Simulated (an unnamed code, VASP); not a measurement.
## CaSe: VASP beside the unnamed code

INCAR

```
SYSTEM = CaSe
ALGO = Normal
EDIFF = 1E-7
ENCUT = 520
GGA = PE
ISIF = 2
ISMEAR = 0
LASPH = .True.
LCHARG = .False.
LREAL = .False.
LWAVE = .False.
NBANDS = 15
NELM = 80
PREC = Accurate
SIGMA = 0.05
```

KPOINTS

```
k-points
0
Gamma
  6 6 6
  0 0 0
```

Contents of POSCAR:

```
CaSe
1.0
    0.1237500000      3.3000000000      3.3000000000
    3.3000000000      0.1237500000      3.3000000000
    3.4237500000      3.4237500000      0.0000000000
Ca Se
1 1
Direct
    0.0000000000      0.0000000000      0.0000000000
    0.7500000000      0.7500000000      0.7500000000
```

Input for the unnamed code:

```yaml
crystal:
  lattice:
    - [0.12375, 3.3, 3.3]
    - [3.3, 0.12375, 3.3]
    - [3.42375, 3.42375, 0.0]
  atoms:
    - { symbol: Ca, position: [0.0, 0.0, 0.0] }
    - { symbol: Se, position: [0.75, 0.75, 0.75] }
basis:
  ecutwfc: 420
kpoints:
  mp_grid: { grid: [6, 6, 6] }
hamiltonian:
  xc: pbe
scf:
  occupations: { method: gaussian, width: 0.05 }
output:
  forces: true
  stress: true
  eigenvalues: true
```

Change from the starting cell: strain +0.0750 x Voigt [0, 0, 0, 0, 0, 1], atoms carried along.

Alike in both runs: task single point; functional PBE; k mesh 6 × 6 × 6; occupations gaussian, width 0.05 eV; no spin polarisation.

```csv
,VASP,unnamed code
version,VASP 6.6.1,unnamed code
potentials or method,"VASP PAW PBE potentials, release 64 (Ca_sv, Se), cutoff 520 eV","scalar-relativistic, plane waves, PAW"
valence electrons in the cell,16,26
```

|  | VASP | unnamed code | unnamed code less VASP |
| --- | --- | --- | --- |
| gap on the k mesh at the Fermi level (eV) | 3.05 | 3.05 | +0.002 |
| least direct gap on the mesh (eV) | 3.14 | 3.14 | 0.000 |
| pressure (GPa) | 0.2 | 0.1 | -0.11 |
| traceless stress, the component that is largest in VASP (GPa) | -1.95 | -1.93 | +0.020 |
| rms of the force components (eV/Å) | 0.226 | 0.221 | -0.0045 |

Atom by atom the forces differ by 0.004 eV/Å (rms over components). VASP's potentials hold 16 valence electrons a cell and the unnamed code's 26, so a difference there can come from the potentials and not from the codes.

Run times:

|  | VASP | unnamed code |
| --- | --- | --- |
| wall time | not given | 5.8 s |
| run on | 1 core | 1 thread |
| processor | Intel Xeon Platinum 8488C (Sapphire Rapids) | not recorded |
| launch command | `mpirun -np 1 vasp_std > vasp.out` | `dft run input.yaml --threads 1 --pin off --max-ram 1228MiB --backend cpu --events-out ev --progress --plain --runs-dir out` |

Each time is that of a single run on a shared host, so it is rough. A time includes anything else that the run computed. The unnamed code was a development build.
